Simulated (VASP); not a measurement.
CaSe: single point with r2SCAN

CaSe:

```xyz
2
Lattice="3.6348 0.0000 0.0000 0.0000 3.6348 0.0000 0.0000 0.0000 3.6348" Properties=species:S:1:pos:R:3 pbc="T T T"
Ca    0.0000    0.0000    0.0000
Se    1.8174    1.8174    1.8174
```

```yaml
Program: VASP 6.6.1
Task: single point
Functional: r2SCAN
Potentials_or_basis: VASP PAW PBE potentials, release 64 (Ca_sv, Se)
Cutoff: 550 eV
k_mesh: 4 × 4 × 4
Occupations: gaussian, width 0.01 eV
Spin: no spin polarisation
```

- Pressure: 0.5 GPa
- Band gap on the k mesh: 1.21 eV

Levels at points of the mesh, in eV from the valence-band top:
| k point | band 5 | band 6 | band 7 | band 8 | band 9 | band 10 | band 11 | band 12 |
| --- | --- | --- | --- | --- | --- | --- | --- | --- |
| (0.00, 0.00, 0.00) | -13.48 | -0.89 | -0.89 | -0.89 | 1.50 | 1.50 | 2.88 | 4.83 |
| (0.50, 0.00, 0.00) | -12.71 | -4.96 | -1.04 | -1.04 | 2.46 | 5.10 | 5.25 | 5.36 |
| (0.50, 0.50, 0.00) | -12.38 | -3.64 | -3.64 | 0.00 | 1.21 | 3.46 | 3.59 | 3.59 |
| (0.50, 0.50, 0.50) | -11.77 | -3.77 | -3.77 | -3.77 | 4.36 | 4.36 | 4.36 | 5.87 |

It took 40 s on 1 thread of AMD EPYC 7R43 64-Core Processor (Zen 3), on a shared host, peak memory 0.13 GiB.

Caveat: the k points lie up to 0.43 Å⁻¹ apart; the PAW data sets were made with another functional, which shifts forces and pressure a little. A k mesh can miss the band edges.
